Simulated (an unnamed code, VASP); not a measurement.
## Si16N: VASP beside the unnamed code

```xyz
17
Lattice="0.0000 5.4300 5.4300 5.4300 0.0000 5.4300 5.4300 5.4300 0.0000" Properties=species:S:1:pos:R:3 pbc="T T T"
Si    0.0419   -0.0686    0.0410
Si    1.4535    1.1353    1.4548
Si    2.4108    2.8632    0.1483
Si    4.0280    4.0902    1.3749
Si    2.9071    0.1897    2.9029
Si    4.2614    1.5450    4.2591
Si    5.4727    2.7572    2.6464
Si    6.8851    4.1708    3.8504
Si    0.1474    2.8623    2.4118
Si    1.3751    4.0897    4.0270
Si    2.7968    5.5117    2.7967
Si    4.1695    6.8859    4.1720
Si    2.6464    2.7552    5.4699
Si    3.8502    4.1670    6.8827
Si    5.5777    5.1263    5.5777
Si    6.8053    6.7424    6.8046
N     6.2481    3.5334    6.2486
```

Alike in both runs: functional PBEsol; k mesh 2 × 2 × 2; occupations fermi-dirac, width 0.02 eV; collinear spin.

The unnamed code relaxed the structure, and its values are those at the end. VASP's run is a single point on that final structure, the one shown.

|  | VASP | unnamed code |
| --- | --- | --- |
| version | VASP 6.6.1 | unnamed code |
| potentials or method | VASP PAW PBE potentials, release 64 (Si, N) | scalar-relativistic, plane waves, PAW |
| plane-wave cutoff (eV) | 520 | 420 |
| valence electrons in the cell | 69 | 69 |

The unnamed code gave:

| Property | Result |
| --- | --- |
| rms of the force components (eV/Å) | 0.008 |
| net moment per atom (μB) | 0.00 |

Problem. Which values does VASP return?

Solution. rms of the force components (eV/Å): 0.011; net moment per atom (μB): 0.00.

VASP's potentials were made for PBE, not for PBEsol, and the unnamed code warns of the same on its side. The functional is the same, so the differences come from potentials, cutoffs and numerics. The unnamed code's warnings: seeded moment not kept.

The k mesh is coarse, so the values compare programs but aren't converged.

Run times:

|  | VASP | unnamed code |
| --- | --- | --- |
| wall time | not given | 292 s |
| run on | 1 core | 1 thread |
| processor | Intel Xeon 6975P-C (Granite Rapids) | Arm Neoverse V2 |
| launch command | `mpirun -np 1 vasp_std > vasp.out` | `dft run input.yaml --threads 1 --pin off --max-ram 3072MiB --backend cpu --events-out ev --progress --plain --runs-dir out` |

Each time is that of a single run on a shared host, so it is rough. The unnamed code's time covers its whole relaxation, of 12 steps. The unnamed code was a development build.
